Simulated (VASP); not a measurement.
# AgC18 in VASP: a series of runs, part 2 of 2

VASP 6.6.1. The steps go on from the part before.

**3. Single point, PBEsol, collinear spin**

INCAR reads:

```
PREC = Accurate
ENCUT = 520
EDIFF = 1E-7
ISMEAR = -1
SIGMA = 0.02
LREAL = Auto
LASPH = True
NELM = 150
ALGO = Normal
ISIF = 2
LWAVE = False
LCHARG = False
ISPIN = 2
MAGMOM = 0 0 0 0 0 0 0 0 0 0 0 0 0 0 0 0 0 0 0.07
LORBIT = 11
LMAXMIX = 4
GGA = PS
NBANDS = 60
```

KPOINTS reads:

```
regular mesh
0
Gamma
  2 2 1
```

POSCAR reads:

```
AgC18
1.0
    7.3980000000      0.0000000000      0.0000000000
   -3.6990000000      6.4068560000      0.0000000000
    0.0000000000      0.0000000000     12.0000000000
C Ag
18 1
Direct
   -0.0023780591     -0.0082619307      0.0808073333
    0.2191300649      0.1027786484      0.0803250000
   -0.0036725083      0.3231221367      0.0824157500
    0.2186694578      0.4338514866      0.0882995000
   -0.0037145296      0.6574855124      0.0806394167
    0.2202458143      0.7706559973      0.0823224167
    0.3312387789     -0.0090128450      0.0803218333
    0.5528152209      0.1021516638      0.0808028333
    0.3302348271      0.3231382132      0.0824609167
    0.5541559571      0.4364114005      0.0806641667
    0.3317670300      0.6600574447      0.0879498333
    0.5538485092      0.7706302436      0.0824106667
    0.6632106528     -0.0089847501      0.0803757500
    0.8871162931      0.1027930080      0.0803540833
    0.6642966640      0.3251086024      0.0803514167
    0.8856809844      0.4363965727      0.0805945833
    0.6646508514      0.6574614756      0.0807463333
    0.8861347925      0.7687756678      0.0804579167
    0.2701588139      0.5370226832      0.2826997500
```

Potentials or basis: VASP PAW PBE potentials, release 64 (C, Ag).

The run is started by

```console
$ cat potpaw_PBE.64/C/POTCAR potpaw_PBE.64/Ag/POTCAR > POTCAR
$ mpirun -np 1 vasp_std > vasp.out
```

OUTCAR:

```text
PREC = Accurate
   ENCUT = 520
   EDIFF = 1E-7
   ISMEAR = -1
   LREAL = Auto
   LASPH = True
   NELM = 150
   ISIF = 2
   ISPIN = 2
   LORBIT = 11
   GGA = PS

 ion  position               nearest neighbor table
   1  0.998  0.992  0.081-   2 1.42  14 1.42  18 1.43
   2  0.219  0.103  0.080-   9 1.41   1 1.42   7 1.43
   3  0.996  0.323  0.082-  14 1.41   4 1.43  16 1.43
   4  0.219  0.434  0.088-   9 1.43   3 1.43  11 1.45  19 2.42
   5  0.996  0.657  0.081-  16 1.42  18 1.42   6 1.44
   6  0.220  0.771  0.082-   7 1.41  11 1.42   5 1.44
   7  0.331  0.991  0.080-   6 1.41   8 1.42   2 1.43
   8  0.553  0.102  0.081-  13 1.42   7 1.42  15 1.43
   9  0.330  0.323  0.082-   2 1.41   4 1.43  10 1.43
  10  0.554  0.436  0.081-  17 1.42  15 1.42   9 1.43
  11  0.332  0.660  0.088-  12 1.42   6 1.42   4 1.45  19 2.47
  12  0.554  0.771  0.082-  13 1.41  11 1.42  17 1.44
  13  0.663  0.991  0.080-  12 1.41   8 1.42  14 1.43
  14  0.887  0.103  0.080-   3 1.41   1 1.42  13 1.43
  15  0.664  0.325  0.080-  16 1.42  10 1.42   8 1.43
  16  0.886  0.436  0.081-   5 1.42  15 1.42   3 1.43
  17  0.665  0.657  0.081-  10 1.42  18 1.42  12 1.44
  18  0.886  0.769  0.080-   5 1.42  17 1.42   1 1.43
[... 685 lines left out ...]
 -----------------------------------------------------------------------------
  energy-cutoff  :      520.00
  volume of cell :      568.78
      direct lattice vectors                 reciprocal lattice vectors
     7.398000000  0.000000000  0.000000000     0.135171668  0.078041398  0.000000000
    -3.699000000  6.406856000  0.000000000     0.000000000  0.156082796  0.000000000
     0.000000000  0.000000000 12.000000000     0.000000000  0.000000000  0.083333333

 POSITION                                       TOTAL-FORCE (eV/Angst)
 -----------------------------------------------------------------------------------
      3.71197      6.35392      0.96969         0.001191     -0.004779      0.001294
      1.24095      0.65849      0.96390        -0.016330      0.032060     -0.002389
      6.17560      2.07020      0.98899         0.024043     -0.032554      0.002219
      0.01290      2.77962      1.05959        -0.001420      0.013560      0.021759
      4.93848      4.21242      0.96767        -0.014441     -0.022607      0.001598
     -1.22128      4.93748      0.98787         0.013363      0.011173     -0.001119
[... 11 lines left out ...]
      3.71192      4.92543      0.96550        -0.000372     -0.003527     -0.000637
      0.01219      3.44063      3.39240         0.002816      0.002608     -0.013620
 -----------------------------------------------------------------------------------
    total drift:                               -0.024476     -0.016553      0.049722

  FREE ENERGIE OF THE ION-ELECTRON SYSTEM (eV)
  ---------------------------------------------------
  free  energy   TOTEN  =      -173.5450782704 eV

  energy  without entropy=     -173.5328519044  energy(sigma->0) =     -173.53896509

 total charge

# of ion       s       p       d       tot
------------------------------------------
    1        0.857   1.790   0.000   2.647
    2        0.858   1.787   0.000   2.645
    3        0.858   1.784   0.000   2.641
    4        0.854   1.770   0.000   2.624
    5        0.857   1.784   0.000   2.642
    6        0.858   1.784   0.000   2.642
[... 11 lines left out ...]
   18        0.857   1.790   0.000   2.647
   19        0.343   0.073   9.315   9.732
--------------------------------------------------
tot         15.772  32.199   9.315  57.286

 magnetization (x)

# of ion       s       p       d       tot
------------------------------------------
    1       -0.000  -0.003   0.000  -0.003
    2       -0.000  -0.006   0.000  -0.006
    3        0.001   0.007   0.000   0.007
    4        0.001  -0.004   0.000  -0.003
    5        0.000   0.003   0.000   0.004
    6       -0.000  -0.003   0.000  -0.003
[... 11 lines left out ...]
   18       -0.000  -0.008   0.000  -0.009
   19        0.179   0.010  -0.012   0.177
--------------------------------------------------
tot          0.182  -0.020  -0.012   0.150
```

OSZICAR:

```text
N       E                     dE             d eps       ncg     rms          rms(c)
DAV:   1     0.638665100006E+03    0.63867E+03   -0.33449E+04   960   0.110E+03
DAV:   2    -0.893596508684E+02   -0.72802E+03   -0.68316E+03  1356   0.267E+02
[... 23 lines left out ...]
DAV:  26    -0.173545061556E+03   -0.19663E-04   -0.30473E-06   972   0.395E-03    0.119E-03
DAV:  27    -0.173545069506E+03   -0.79507E-05   -0.10568E-06   892   0.208E-03    0.101E-03
DAV:  28    -0.173545076398E+03   -0.68912E-05   -0.90011E-07   808   0.172E-03    0.763E-04
DAV:  29    -0.173545077940E+03   -0.15425E-05   -0.39277E-07   760   0.142E-03    0.465E-04
DAV:  30    -0.173545078243E+03   -0.30300E-06   -0.34144E-07   792   0.128E-03    0.371E-04
DAV:  31    -0.173545078270E+03   -0.27310E-07   -0.32086E-07   752   0.129E-03
   1 F= -.17354508E+03 E0= -.17353897E+03  d E =-.122264E-01  mag=     0.4717
```

stdout:

```text
POSCAR found type information on POSCAR C Ag
 POSCAR found :  2 types and      19 ions
 scaLAPACK will be used
 -----------------------------------------------------------------------------
|                                                                             |
|                                                                             |
|     You enforced a specific xc type in the INCAR file but a different       |
|     I HOPE YOU KNOW WHAT YOU ARE DOING!                                     |
|                                                                             |
 -----------------------------------------------------------------------------

 LDA part: xc-table for (Slater+PW92), standard interpolation
 POSCAR, INCAR and KPOINTS ok, starting setup
 FFT: planning ... GRIDC
 FFT: planning ... GRID_SOFT
 FFT: planning ... GRID
 WAVECAR not read
 entering main loop
```

Wall time 8.6 min (1 thread of Intel Xeon 6975P-C (Granite Rapids), shared host); peak memory 0.88 GiB.

Results:

| Property | Result |
| --- | --- |
| Free energy | -173.5451 eV |
| Largest force | 0.041 eV/Å |
| Net moment | 0.47 μB per cell |
| Site moments | C -0.00, -0.01, +0.01, +0.00 (each value once); Ag +0.18 μB |
| Valence electrons inside the program's atomic spheres | C 2.65, 2.64, 2.62, 2.63 (each value once); Ag 9.73 |

Forces in eV/Å, atoms in the order of the input:
```
C    0.001 -0.005  0.001
C   -0.016  0.032 -0.002
C    0.024 -0.033  0.002
C   -0.001  0.014  0.022
C   -0.014 -0.023  0.002
C    0.013  0.011 -0.001
C    0.016 -0.015  0.003
C   -0.004  0.000 -0.001
C   -0.008 -0.037 -0.004
C    0.014  0.020 -0.004
C    0.001  0.004  0.000
C   -0.017  0.024 -0.003
C   -0.017 -0.029 -0.004
C    0.015  0.029  0.000
C   -0.006  0.001  0.006
C   -0.016  0.029  0.003
C    0.013 -0.021 -0.005
C    0.000 -0.004 -0.001
Ag   0.003  0.003 -0.014
```

Levels at points of the mesh, in eV from the Fermi level:
Spin up:
| k point | band 39 | band 40 | band 41 | band 42 | band 43 | band 44 | band 45 | band 46 |
| --- | --- | --- | --- | --- | --- | --- | --- | --- |
| (0.00, 0.00, 0.00) | -2.98 | -0.34 | -0.13 | -0.09 | 0.05 | 0.21 | 3.60 | 3.83 |
| (0.50, 0.00, 0.00) | -2.64 | -2.55 | -2.37 | 0.00 | 1.53 | 2.29 | 2.37 | 2.50 |
| (0.00, 0.50, 0.00) | -2.65 | -2.58 | -2.29 | -0.03 | 1.55 | 2.30 | 2.33 | 2.49 |
| (0.50, 0.50, 0.00) | -2.64 | -2.55 | -2.37 | 0.00 | 1.53 | 2.29 | 2.37 | 2.50 |
Spin down:
| k point | band 39 | band 40 | band 41 | band 42 | band 43 | band 44 |
| --- | --- | --- | --- | --- | --- | --- |
| (0.00, 0.00, 0.00) | -2.98 | -0.18 | -0.13 | -0.09 | 0.05 | 0.56 |
| (0.50, 0.00, 0.00) | -2.61 | -2.53 | -2.37 | 0.53 | 1.54 | 2.31 |
| (0.00, 0.50, 0.00) | -2.62 | -2.58 | -2.28 | 0.48 | 1.59 | 2.32 |
| (0.50, 0.50, 0.00) | -2.61 | -2.53 | -2.37 | 0.53 | 1.54 | 2.31 |

Caveat: the k points lie up to 0.49 Å⁻¹ apart; there is no dipole correction, which matters where the two faces differ; the PAW data sets were made with another functional, which shifts forces and pressure a little.
